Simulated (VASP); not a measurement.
Wanted: the native input for a VASP 6.6.1 run.

```
Task                   : electric field gradients
Functional             : PBE
Potentials or basis    : VASP PAW PBE potentials, release 64 (Ba_sv, O_h)
Cutoff                 : 1000 eV
k mesh                 : 9 × 9 × 9
Occupations            : fermi-dirac, width 0.02 eV
Spin                   : no spin polarisation
Dipole correction      : no
Further INCAR settings : ALGO = Normal; EDIFF = 1e-08; NBANDS = 15
```

The structure of BaO lies in POSCAR:

```
BaO
1.0
    0.0000000000      2.7727283034      2.7727283034
    2.7727283034      0.0000000000      2.7727283034
    2.7727283034      2.7727283034      0.0000000000
Ba O
1 1
Direct
    0.0000000000      0.0000000000      0.0000000000
    0.5000000000      0.5000000000      0.5000000000
```

One way to write it, as run:

INCAR

```
PREC = Accurate
ENCUT = 1000
EDIFF = 1E-8
ISMEAR = -1
SIGMA = 0.02
LREAL = False
LASPH = True
NELM = 120
ALGO = Normal
ISIF = 2
LWAVE = False
LCHARG = False
GGA = PE
LEFG = True
NBANDS = 15
GGA_COMPAT = False
```

KPOINTS

```
regular mesh
0
Gamma
  9 9 9
```

Potentials or basis: VASP PAW PBE potentials, release 64 (Ba_sv, O_h).

The run is started by

```sh
$ cat potpaw_PBE.64/Ba_sv/POTCAR potpaw_PBE.64/O_h/POTCAR > POTCAR
$ mpirun -np 1 vasp_std > vasp.out
```

It gave:

The pressure is 2.8 GPa and the band gap on the k mesh is 2.07 eV (least direct gap 2.18 eV). The largest electric field gradient by atom is under 0.05 V/Å² on every atom.

Caveat: spin-orbit coupling is left out, which moves the levels of the heavy elements; an odd mesh through Γ misses points on the zone boundary, where band edges can lie.

Run time: 98 s on 1 thread of Intel(R) Xeon(R) Platinum 8259CL CPU @ 2.50GHz (Skylake/Cascade Lake) (shared host), peak memory 0.28 GiB.
